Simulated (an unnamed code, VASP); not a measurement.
# RbSr in VASP and in the unnamed code

The input INCAR:

```
  PREC = Accurate
  ENCUT = 600
  EDIFF = 1E-6
  ISMEAR = 0
  SIGMA = 0.1
  LREAL = F
  LASPH = T
  NELM = 80
  ALGO = Normal
  ISIF = 3
  LWAVE = F
  LCHARG = F
  GGA = PE
  IBRION = 2
  NSW = 90
  EDIFFG = -0.04
```

The input KPOINTS:

```
Automatic mesh
0
Gamma
  6 6 4
```

POSCAR

```
RbSr
1.0
    3.8144861600      0.0000000000      0.0000000000
   -1.9072430800      3.3034419100      0.0000000000
    0.0000000000      0.0000000000      6.3864741200
Rb Sr
1 1
Direct
    0.0000000000      0.0000000000      0.0000000000
    0.0000000000      0.0000000000      0.5000000000
```

Input for the unnamed code:

```yaml
crystal:
  lattice:
    - [3.81448616, 0.0, 0.0]
    - [-1.90724308, 3.30344191, 0.0]
    - [0.0, 0.0, 6.38647412]
  atoms:
    - { symbol: Rb, position: [0.0, 0.0, 0.0] }
    - { symbol: Sr, position: [0.0, 0.0, 0.5] }
basis:
  ecutwfc: 420
kpoints:
  mp_grid: { grid: [6, 6, 4] }
hamiltonian:
  xc: pbe
scf:
  occupations: { method: gaussian, width: 0.1 }
  lower_state_search: "off"
output:
  forces: true
  stress: true
  eigenvalues: true
relax:
  adjacent_minimum: "off"
  f_tol: 0.04
  max_steps: 70
  cell: { stress_tol: 0.4 }
```

Alike in both runs: task relaxation of cell and atoms; functional PBE; k mesh 6 × 6 × 4; occupations gaussian, width 0.1 eV; no spin polarisation.

|  | VASP | unnamed code |
| --- | --- | --- |
| version | VASP 6.6.1 | unnamed code |
| potentials or method | VASP PAW PBE potentials, release 64 (Rb_sv, Sr_sv) | scalar-relativistic, plane waves, PAW |
| plane-wave cutoff (eV) | 600 | 420 |
| valence electrons in the cell | 19 | 19 |

The unnamed code gave:

```
gap on the k mesh at the Fermi level, each at its own relaxed structure (eV)  : none
relaxed volume (Å³/atom)                                                      : 69.17
relaxed length of the cell vector where the two differ most in proportion (Å) : 8.529
```

Task: Estimate VASP's values.

Result: gap on the k mesh at the Fermi level, each at its own relaxed structure (eV): none; relaxed volume (Å³/atom): 71.05; relaxed length of the cell vector where the two differ most in proportion (Å): 8.700.

A gap of «none» marks a metal or a gap that the smearing closes.

Noted on VASP's run: the volume moved by over 15 %.

Time and hardware:

|  | VASP | unnamed code |
| --- | --- | --- |
| wall time | not given | 16 s |
| run on | 1 core | 1 thread |
| processor | Intel Xeon 6975P-C (Granite Rapids) | Arm Neoverse V1 |
| launch command | `mpirun -np 1 vasp_std > vasp.out` | `dft run input.yaml --threads 1 --pin off --max-ram 2560MiB --backend cpu --events-out ev --progress --plain --runs-dir out` |

Each time is that of a single run on a host shared with other jobs, which can slow it. The unnamed code's time covers its whole relaxation, of 9 steps. The unnamed code was a development build.
